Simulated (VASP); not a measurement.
A run of VASP 6.6.1 is set up as follows.

The input POSCAR:

```
LaLuAs2
1.0
    4.1370468814      0.0000000000      0.0000000000
    0.0000000000      4.1370468814      0.0000000000
    0.0000000000      0.0000000000      5.8305990970
La As Lu
1 2 1
Direct
    0.0000000000      0.0000000000      0.0000000000
    0.0000000000      0.0000000000      0.5000000000
    0.5000000000      0.5000000000      0.0000000000
    0.5000000000      0.5000000000      0.5000000000
```

The input INCAR.step1:

```
PREC = Accurate
ENCUT = 560
ISMEAR = -1
SIGMA = 0.02
LREAL = False
LASPH = True
NELM = 200
NBANDS = 41
GGA = PE
ALGO = Normal
EDIFF = 1E-5
LWAVE = True
LCHARG = False
GGA_COMPAT = False
LMAXMIX = 6
```

INCAR.step2

```
PREC = Accurate
ENCUT = 560
EDIFF = 1E-6
ISMEAR = -1
SIGMA = 0.02
LREAL = False
LASPH = True
NELM = 200
ALGO = Normal
ISIF = 2
LWAVE = False
LCHARG = False
METAGGA = R2SCAN
LMIXTAU = True
NBANDS = 41
ISTART = 1
GGA_COMPAT = False
LMAXMIX = 6
```

Contents of KPOINTS:

```
Automatic mesh
0
Gamma
  6 6 4
```

Potentials or basis: VASP PAW PBE potentials, release 64 (La, As_d, Lu).

Command:

```console
$ cat potpaw_PBE.64/La/POTCAR potpaw_PBE.64/As_d/POTCAR potpaw_PBE.64/Lu/POTCAR > POTCAR
$ cp INCAR.step1 INCAR
$ mpirun -np 1 vasp_std > vasp.out
$ cp INCAR.step2 INCAR
$ mpirun -np 1 vasp_std > vasp.out
```

Question: What does it give for the pressure?

Answer: 5.3 GPa.

Question: Predict the band gap on the k mesh.

Answer: Zero (bands 33 and 34 overlap by 0.38 eV).

Stress tensor (GPa, compression positive):
```
5.33 0.00 0.00
0.00 5.33 0.00
0.00 0.00 5.25
```

Caveat: the cell stands under pressure; semilocal functionals underestimate gaps, and a narrow one can read as zero; the PAW data sets were made with another functional, which shifts forces and pressure a little; spin-orbit coupling is left out, which moves the levels of the heavy elements.

Time and hardware: the r2SCAN single point behind this (4 atoms in its input) took 22 min on one MPI rank of Intel Xeon Platinum 8259CL (Skylake/Cascade Lake). The host was shared with other jobs.
